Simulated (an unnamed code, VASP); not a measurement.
# Two plane-wave programs on Ti3Al

Contents of INCAR:

```
SYSTEM = Ti3Al
PREC = Accurate
ENCUT = 520
EDIFF = 1E-7
ISMEAR = -1
SIGMA = 0.05
LREAL = .FALSE.
LASPH = .TRUE.
NELM = 80
ALGO = Normal
ISIF = 2
LWAVE = .FALSE.
LCHARG = .FALSE.
GGA = PS
NBANDS = 28
```

File KPOINTS:

```
Automatic mesh
0
G
  10 10 3
  0 0 0
```

POSCAR

```
Ti3Al
1.0
    2.9660669332      0.0000000000      0.0000000000
   -1.4830334666      2.5686893135      0.0000000000
    0.0000000000      0.0000000000      9.3477754233
Ti Al
3 1
Direct
    0.3333333333      0.6666666667      0.2494060000
    0.3333333333      0.6666666667      0.7505940000
    0.6666666667      0.3333333333      0.0000000000
    0.6666666667      0.3333333333      0.5000000000
```

Contents of input.yaml:

```yaml
crystal:
  lattice:
    - [2.9660669332, 0.0, 0.0]
    - [-1.4830334666, 2.5686893135, 0.0]
    - [0.0, 0.0, 9.3477754233]
  atoms:
    - { symbol: Ti, position: [0.3333333333, 0.6666666667, 0.249406] }
    - { symbol: Ti, position: [0.3333333333, 0.6666666667, 0.750594] }
    - { symbol: Ti, position: [0.6666666667, 0.3333333333, 0.0] }
    - { symbol: Al, position: [0.6666666667, 0.3333333333, 0.5] }
hamiltonian:
  xc: pbesol
  pseudopotentials: { kind: paw }
kpoints:
  mp_grid: { grid: [10, 10, 3] }
scf:
  occupations: { method: fermi_dirac, width: 0.05 }
output:
  forces: true
  stress: true
  eigenvalues: true
  write_density: true
  write_potential: true
  elf: true
  volumetric_format: npy
```

Alike in both runs: task single point; functional PBEsol; k mesh 10 × 10 × 3; occupations fermi-dirac, width 0.05 eV; no spin polarisation.

```csv
,VASP,unnamed code
version,VASP 6.6.1,unnamed code
potentials or method,"VASP PAW PBE potentials, release 64 (Ti_sv, Al)",unnamed-code PAW
plane-wave cutoff (eV),520,420
valence electrons in the cell,39,39
```

```csv
,VASP,unnamed code,unnamed code less VASP
gap on the k mesh at the Fermi level (eV),none,none,-
pressure (GPa),-7.3,-7.2,+0.08
"traceless stress, the component that is largest in VASP (GPa)",-0.13,-0.15,-0.027
rms of the force components (eV/Å),0.045,0.042,-0.0035
```

VASP's potentials were made for PBE, not for PBEsol. Atom by atom the forces differ by 0.003 eV/Å (rms over components). A gap of «none» marks a metal or a gap that the smearing closes. The functional is the same, so the differences come from potentials, cutoffs and numerics.

Cost of the runs:

- unnamed code: 3.4 s of wall time on 2 threads of an Arm Neoverse V1, started by `dft run input.yaml --threads 2 --pin off --max-ram 5632MiB --backend cpu --events-out ev --progress --plain --runs-dir out`.

Each time is that of a single run on a host shared with other jobs, which can slow it. A run may also have computed things that aren't shown. The unnamed code was a development build. These times show the scale of the cost.
